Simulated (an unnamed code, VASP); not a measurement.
**Cs2Cl in VASP and in the unnamed code**

```
Cs Cl
1.0
     7.27841    0.00000    0.00000
     0.00000    7.27841    0.00000
     0.00000    0.00000    4.68803
Cs Cl
4 2
Direct
  0.30600 0.30600 0.00000
  0.19400 0.80600 0.50000
  0.69400 0.69400 0.00000
  0.80600 0.19400 0.50000
  0.00000 0.00000 0.00000
  0.50000 0.50000 0.50000
```

Alike in both runs: task relaxation of cell and atoms; functional PBE; k mesh 4 × 4 × 4; occupations gaussian, width 0.1 eV; no spin polarisation.

```csv
,VASP,unnamed code
version,VASP 6.6.1,unnamed code
potentials or method,"VASP PAW PBE potentials, release 64 (Cs_sv, Cl), cutoff 600 eV","scalar-relativistic, plane waves, PAW"
valence electrons in the cell,50,50
```

VASP gave:

```
gap on the k mesh at the Fermi level, each at its own relaxed structure (eV) : none
relaxed volume (Å³/atom)                                                     : 63.82
relaxed cell length with the largest relative difference (Å)                 : 5.030
```

Question: Which values does the unnamed code return?

Answer: gap on the k mesh at the Fermi level, each at its own relaxed structure (eV): none; relaxed volume (Å³/atom): 62.50; relaxed cell length with the largest relative difference (Å): 4.935.

A gap of «none» marks a metal or a gap that the smearing closes.

Neither program's run includes spin-orbit coupling. Noted on VASP's run: the volume moved by over 15 %.

Run times:

- unnamed code: 67 s of wall time on 1 thread of an Arm Neoverse V1, started by `dft run input.yaml --threads 1 --pin off --max-ram 2560MiB --backend cpu --events-out ev --progress --plain --runs-dir out`.

Each time is that of a single run on a host shared with other jobs, which can slow it. The unnamed code's time covers its whole relaxation, of 6 steps. The unnamed code was a development build. These times show the scale of the cost.
